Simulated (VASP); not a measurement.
Set up this calculation in VASP 6.6.1, as the native input.

| Quantity | Value |
| --- | --- |
| Task | single point |
| Functional | PBE |
| Potentials or basis | VASP PAW PBE potentials, release 64 (H, Al, Zr_sv) |
| Cutoff | 500 eV |
| k mesh | 5 × 5 × 4 |
| Occupations | fermi-dirac, width 0.1 eV |
| Spin | no spin polarisation |
| Dipole correction | no |
| Further INCAR settings | ALGO = Normal; EDIFF = 1e-06; NBANDS = 25 |

The structure of ZrAlH lies in POSCAR:

```
ZrAlH
1.0
    3.5077730000      0.0000000000      0.0000000000
    1.7538870000     -5.3720910000      0.0000000000
    0.0000000000      0.0000000000     -4.2328730000
H Al Zr
2 2 2
Direct
    0.2152000000      0.5696000000      0.7500000000
    0.7848000000      0.4304000000      0.2500000000
    0.5710000000      0.8580000000      0.7500000000
    0.4290000000      0.1420000000      0.2500000000
    0.8600000000      0.2800000000      0.7500000000
    0.1400000000      0.7200000000      0.2500000000
```

The input as run:

INCAR

```
SYSTEM = ZrAlH
PREC = Accurate ; ENCUT = 500
EDIFF = 1E-6 ; ISMEAR = -1
SIGMA = 0.1 ; LREAL = .False.
LASPH = .True. ; NELM = 120
ALGO = Normal ; ISIF = 2
LWAVE = .False. ; LCHARG = .False.
GGA = PE ; NBANDS = 25
GGA_COMPAT = .False.
```

KPOINTS

```
Automatic mesh
0
Gamma
  5 5 4
  0 0 0
```

Potentials or basis: VASP PAW PBE potentials, release 64 (H, Al, Zr_sv).

The run is started by

```console
$ cat potpaw_PBE.64/H/POTCAR potpaw_PBE.64/Al/POTCAR potpaw_PBE.64/Zr_sv/POTCAR > POTCAR
$ mpirun -np 1 vasp_std > vasp.out
```

It gave:

```yaml
Pressure: 0.7 GPa
Largest_force: 1.989 eV/Å
Band_gap_on_the_k_mesh: zero (bands 16 and 17 overlap by 0.57 eV)
```

Caveat: the k points lie up to 0.38 Å⁻¹ apart, too coarse for converged energies and pressures of a metal; forces of over 1 eV/Å act on the atoms, so gaps and moduli don't describe the material at rest.

Wall time 60 s on 1 thread of Intel Xeon 8481C, on a shared host, peak memory 0.21 GiB.
